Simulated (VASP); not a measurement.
# Bi2Se3 (R-3m) in VASP: single point with PBEsol

Aim: the single point of Bi2Se3 with PBEsol.

Program: VASP 6.6.1. These are calculated values, not measurements. Logs are shortened: lines on timing, memory, paths and dates and some standing lists are left out, and cuts for length are marked.

## Step 1: The cell of the first run

The structure is trigonal, space group R-3m (No. 166). The conventional cell has a = 4.267 Å, b = 4.267 Å, c = 28.636 Å, α = 90.00°, β = 90.00°, γ = 120.00°. Bi (site symmetry 3m) has 6 Se at 2.91 to 3.13 Å within 3.8 Å. Se (site symmetry -3m) has 6 Bi at 3.13 Å within 4.1 Å. Se (site symmetry 3m) has 3 Bi at 2.91 Å and 3 Se at 3.57 Å within 3.8 Å.

## Step 2: Single point, PBEsol (equal xx and yy strain of +3 %)

INCAR

```
ALGO = Normal
EDIFF = 1E-7
ENCUT = 520
GGA = PS
ISIF = 2
ISMEAR = -1
LASPH = T
LCHARG = T
LELF = T
LREAL = F
LVHAR = T
LWAVE = F
NBANDS = 32
NELM = 100
PREC = Accurate
SIGMA = 0.03
```

KPOINTS

```
k-points
0
Gamma
  6 6 6
```

POSCAR

```
Bi2Se3
1.0
    2.1336442757      1.2318600969      9.5453300000
   -2.1336442757      1.2318600969      9.5453300000
    0.0000000000     -2.4637201939      9.5453300000
Bi Se
2 3
Direct
    0.4008000000      0.4008000000      0.4008000000
    0.5992000000      0.5992000000      0.5992000000
    0.0000000000      0.0000000000      0.0000000000
    0.2117000000      0.2117000000      0.2117000000
    0.7883000000      0.7883000000      0.7883000000
```

Potentials or basis: VASP PAW PBE potentials, release 64 (Bi_d, Se).

On the command line:

```
> cat potpaw_PBE.64/Bi_d/POTCAR potpaw_PBE.64/Se/POTCAR > POTCAR
> mpirun -np 1 vasp_std > vasp.out
```

OUTCAR:

```text
EDIFF = 1E-7
   ENCUT = 520
   GGA = PS
   ISIF = 2
   ISMEAR = -1
   LASPH = T
   LREAL = F
   NELM = 100
   PREC = Accurate

 ion  position               nearest neighbor table
   1  0.401  0.401  0.401-   5 2.91   5 2.91   5 2.91   3 3.13   3 3.13   3 3.13
   2  0.599  0.599  0.599-   4 2.91   4 2.91   4 2.91   3 3.13   3 3.13   3 3.13
   3  0.000  0.000  0.000-   2 3.13   1 3.13   2 3.13   2 3.13   1 3.13   1 3.13
   4  0.212  0.212  0.212-   2 2.91   2 2.91   2 2.91
   5  0.788  0.788  0.788-   1 2.91   1 2.91   1 2.91

  LATTYP: Found a trigonal (rhomboedric) cell.
 ALAT       =     9.8581561157
 COS(alpha) =     0.9063122859

  Lattice vectors:

 A1 = (   2.1336442757,   1.2318600969,   9.5453300000)
 A2 = (  -2.1336442757,   1.2318600969,   9.5453300000)
 A3 = (   0.0000000000,  -2.4637201939,   9.5453300000)

Analysis of symmetry for initial positions (statically):
=====================================================================
 Subroutine PRICEL returns:
 Original cell was already a primitive cell.

 Routine SETGRP: Setting up the symmetry group for a
 trigonal (rhombohedral) supercell.

 Subroutine GETGRP returns: Found 12 space group operations
 (whereof 12 operations were pure point group operations)
 out of a pool of 12 trial point group operations.

The static configuration has the point symmetry D_3d.

Analysis of symmetry for dynamics (positions and initial velocities):
=====================================================================
 Subroutine PRICEL returns:
 Original cell was already a primitive cell.

 Routine SETGRP: Setting up the symmetry group for a
 trigonal (rhombohedral) supercell.

 Subroutine GETGRP returns: Found 12 space group operations
 (whereof 12 operations were pure point group operations)
 out of a pool of 12 trial point group operations.

The dynamic configuration has the point symmetry D_3d.

 Subroutine INISYM returns: Found 12 space group operations
 (whereof 12 operations are pure point group operations),
 and found     1 'primitive' translations

----------------------------------------------------------------------------------------

                                     Primitive cell

  volume of cell :     150.5309

  direct lattice vectors                    reciprocal lattice vectors
     2.133644276  1.231860097  9.545330000     0.234340844  0.135296749  0.034921091
    -2.133644276  1.231860097  9.545330000    -0.234340844  0.135296749  0.034921091
     0.000000000 -2.463720194  9.545330000     0.000000000 -0.270593499  0.034921091

  length of vectors
     9.858156116  9.858156116  9.858156116     0.272837541  0.272837541  0.272837541

  position of ions in fractional coordinates (direct lattice)
     0.400800000  0.400800000  0.400800000
     0.599200000  0.599200000  0.599200000
     0.000000000  0.000000000  0.000000000
     0.211700000  0.211700000  0.211700000
     0.788300000  0.788300000  0.788300000

  ion indices of the primitive-cell ions
   primitive index   ion index
                 1           1
                 2           2
                 3           3
                 4           4
                 5           5

----------------------------------------------------------------------------------------

 KPOINTS: k-points

Automatic generation of k-mesh.
 Grid dimensions read from file:
 generate k-points for:    6    6    6

 Generating k-lattice:

  Cartesian coordinates                     Fractional coordinates (reciprocal lattice)
     0.039056807  0.022549458  0.005820182     0.166666667  0.000000000  0.000000000
    -0.039056807  0.022549458  0.005820182     0.000000000  0.166666667  0.000000000
     0.000000000 -0.045098916  0.005820182     0.000000000  0.000000000  0.166666667

  Length of vectors
     0.045472924  0.045472924  0.045472924

  Shift w.r.t. Gamma in fractional coordinates (k-lattice)
     0.000000000  0.000000000  0.000000000

 Subroutine IBZKPT returns following result:
 ===========================================

 Found     32 irreducible k-points:

 Following reciprocal coordinates:
            Coordinates               Weight
  0.000000  0.000000  0.000000      1.000000
  0.166667  0.000000 -0.000000      6.000000
  0.333333  0.000000 -0.000000      6.000000
  0.500000  0.000000 -0.000000      3.000000
  0.166667  0.166667 -0.000000      6.000000
  0.333333  0.166667 -0.000000     12.000000
[... 16 lines left out ...]
  0.500000  0.500000  0.166667      6.000000
 -0.333333  0.500000  0.166667     12.000000
 [... further k-points ...]
   k-points           NKPTS =     32   k-points in BZ     NKDIM =     32   number of bands    NBANDS=     32
   number of dos      NEDOS =    301   number of ions     NIONS =      5
   total plane-waves  NPLWV = 512000
   dimension x,y,z NGX =    80 NGY =   80 NGZ =   80
   dimension x,y,z NGXF=   160 NGYF=  160 NGZF=  160
   ions per type =               2   3
   NGX,Y,Z   is equivalent  to a cutoff of  13.49, 13.49, 13.49 a.u.
   NGXF,Y,Z  is equivalent  to a cutoff of  26.98, 26.98, 26.98 a.u.
 SYSTEM =  unknown system
   PREC   = accura    normal or accurate (medium, high low for compatibility)
   ISTART =      0    job   : 0-new  1-cont  2-samecut
   ICHARG =      2    charge: 1-file 2-atom 10-const
   ISPIN  =      1    spin polarized calculation?
   LNONCOLLINEAR =      F non collinear calculations
   LSORBIT =      F    spin-orbit coupling
   LASPH  =      T    aspherical Exc in radial PAW
   ENCUT  =  520.0 eV  38.22 Ry    6.18 a.u.  18.33 18.33 18.33*2*pi/ulx,y,z
   NELM   =    100;   NELMIN=  2; NELMDL= -5     # of ELM steps
   EDIFF  = 0.1E-06   stopping-criterion for ELM
   LREAL  =      F    real-space projection
   EDIFFG = 0.1E-05   stopping-criterion for IOM
   NSW    =      0    number of steps for IOM
   IBRION =     -1    ionic relax: 0-MD 1-quasi-New 2-CG
   NFREE  =      0    steps in history (QN), initial steepest desc. (CG)
   ISIF   =      2    stress and relaxation
   ISYM   =      2    0-nonsym 1-usesym 2-fastsym
   POTIM  = 0.5000    time-step for ionic-motion
   TEBEG  =    0.0;   TEEND  =   0.0 temperature during run
   PSTRESS=    0.0 pullay stress
   NELECT =      48.0000    total number of electrons
   NUPDOWN=      -1.0000    fix difference up-down
   EMIN   =  10.00;   EMAX   =-10.00  energy-range for DOS
   EFERMI =   0.00;   METHOD = LEGACY
   ISMEAR =    -1;   SIGMA  =   0.03  broadening in eV -4-tet -1-fermi 0-gaus
   EFERMI_NEDOS =   21; number of points for ismear=-14 and -15
   IALGO  =     38    algorithm
   IMIX   =      4    mixing-type and parameters
     AMIX     =   0.40;   BMIX     =  1.00
     AMIX_MAG =   1.60;   BMIX_MAG =  1.00
  volume/ion in A,a.u.               =      30.11       203.17
  Fermi-wavevector in a.u.,A,eV,Ry     =   1.118442  2.113548 17.019691  1.250912
  Thomas-Fermi vector in A             =   2.255073
   LORBIT       =      0    0 simple, 1 ext, 2 COOP (PROOUT), +10 PAW based schemes
   GGA     = PS    functional components
   LHFCALC =     F    Hartree Fock is set to
   AEXX    =    0.0000 exact exchange contribution
   IVDW    =     0    specifies the selected vdW correction
   LEPSILON=     F    determine dielectric tensor
   LRPA    =     F    only Hartree local field effects (RPA)
 non-spin polarized calculation
  energy-cutoff  :      520.00
  volume of cell :      150.53
 maximum number of plane-waves:      4080
 NGX is ok and might be reduce to    80

 number of electron      47.9999997 magnetization

 Free energy of the ion-electron system (eV)
  ---------------------------------------------------
  ext. energy  EPLUGINS =         0.00000000
  ---------------------------------------------------
  free energy    TOTEN  =       -21.93073621 eV

  energy without entropy =      -21.93048293  energy(sigma->0) =      -21.93060957

 E-fermi :   4.1265     XC(G=0):  -9.4179

 val. band max:        4.0775043658   @ k =   0.0000   0.0000   0.0000
 cond. band min:       4.1753406742   @ k =   0.0000   0.0000   0.0000
 fundamental gap:      0.0978363084
 Fermi energy:         4.1265166058

 k-point     1 :       0.0000    0.0000    0.0000
  band No.  band energies     occupation
      1     -18.8238      2.00000
      2     -18.8235      2.00000
      3     -18.8235      2.00000
      4     -18.8220      2.00000
      5     -18.8220      2.00000
      6     -18.8218      2.00000
[... 24 lines left out ...]
     31      10.0927      0.00000
     32      10.7915      0.00000

 k-point     2 :       0.1667    0.0000   -0.0000
  band No.  band energies     occupation
      1     -18.8267      2.00000
      2     -18.8250      2.00000
      3     -18.8204      2.00000
      4     -18.8193      2.00000
      5     -18.8190      2.00000
      6     -18.8177      2.00000
[... 24 lines left out ...]
     31       9.2748      0.00000
     32      10.1019      0.00000

 k-point     3 :       0.3333    0.0000   -0.0000
  band No.  band energies     occupation
      1     -18.8343      2.00000
      2     -18.8311      2.00000
      3     -18.8218      2.00000
      4     -18.8174      2.00000
      5     -18.8172      2.00000
      6     -18.8139      2.00000
[... 24 lines left out ...]
     31       8.5435      0.00000
     32      10.5636      0.00000

 k-point     4 :       0.5000    0.0000   -0.0000
  band No.  band energies     occupation
      1     -18.8385      2.00000
      2     -18.8344      2.00000
      3     -18.8234      2.00000
      4     -18.8189      2.00000
      5     -18.8179      2.00000
      6     -18.8137      2.00000
[... 654 lines left out ...]
     31       8.7524      0.00000
     32      10.8439      0.00000

 k-point    23 :       0.5000    0.5000    0.1667
  band No.  band energies     occupation
      1     -18.8342      2.00000
      2     -18.8311      2.00000
      3     -18.8218      2.00000
      4     -18.8174      2.00000
      5     -18.8173      2.00000
      6     -18.8138      2.00000
[... 24 lines left out ...]
     31       8.5890      0.00000
     32      10.4351      0.00000

 k-point    24 :      -0.3333    0.5000    0.1667
  band No.  band energies     occupation
      1     -18.8336      2.00000
      2     -18.8306      2.00000
      3     -18.8208      2.00000
      4     -18.8199      2.00000
      5     -18.8163      2.00000
      6     -18.8156      2.00000
[... 24 lines left out ...]
     31       8.8385      0.00000
     32      10.6270      0.00000

 [... further k-points ...]

------------------------ aborting loop because EDIFF is reached ----------------------------------------

  FORCE on cell =-STRESS in cart. coord.  units (eV):
  Direction    XX          YY          ZZ          XY          YZ          ZX
  --------------------------------------------------------------------------------------
  -------------------------------------------------------------------------------------
  Total       -3.7450520     -3.7450520     -2.5827794      0.0000000      0.0000000      0.0000000
  in kB      -39.8605085    -39.8605085    -27.4898456      0.0000000      0.0000000      0.0000000
  external PRESSURE =     -35.7369542 kB  Pullay stress =       0.0000000 kB

 VOLUME and BASIS-vectors are now :
 -----------------------------------------------------------------------------
  energy-cutoff  :      520.00
  volume of cell :      150.53
      direct lattice vectors                 reciprocal lattice vectors
     2.133644276  1.231860097  9.545330000     0.234340844  0.135296749  0.034921091
    -2.133644276  1.231860097  9.545330000    -0.234340844  0.135296749  0.034921091
     0.000000000 -2.463720194  9.545330000     0.000000000 -0.270593499  0.034921091

 POSITION                                       TOTAL-FORCE (eV/Angst)
 -----------------------------------------------------------------------------------
      0.00000     -0.00000     11.47730         0.000000      0.000000     -0.003381
      0.00000     -0.00000     17.15869         0.000000     -0.000000      0.003381
      0.00000      0.00000      0.00000         0.000000     -0.000000      0.000000
      0.00000     -0.00000      6.06224         0.000000     -0.000000      0.255173
      0.00000     -0.00000     22.57375         0.000000      0.000000     -0.255173
 -----------------------------------------------------------------------------------
    total drift:                                0.000000      0.000000     -0.000000

  FREE ENERGIE OF THE ION-ELECTRON SYSTEM (eV)
  ---------------------------------------------------
  free  energy   TOTEN  =       -21.9307362054 eV

  energy  without entropy=      -21.9304829275  energy(sigma->0) =      -21.93060957
```

Wall time 15 min (1 thread of Oxide Virtual Turin-like, shared host); peak memory 0.88 GiB.

What came out:

```yaml
Free_energy: -21.9307 eV
Pressure: -3.6 GPa
Largest_force: 0.255 eV/Å
Band_gap_on_the_k_mesh: 0.10 eV
```

Forces in eV/Å, atoms in the order of the input:
```
Bi   0.000  0.000 -0.003
Bi   0.000  0.000  0.003
Se   0.000  0.000  0.000
Se   0.000  0.000  0.255
Se   0.000  0.000 -0.255
```

Stress tensor (GPa, compression positive):
```
-3.99  0.00  0.00
 0.00 -3.99  0.00
 0.00  0.00 -2.75
```

Caveat: the cell differs from its parent crystal (equal xx and yy strain of +3 %); the cell stands under tension; the PAW data sets were made with another functional, which shifts forces and pressure a little; spin-orbit coupling is left out, which moves the levels of the heavy elements. A k mesh can miss the band edges.
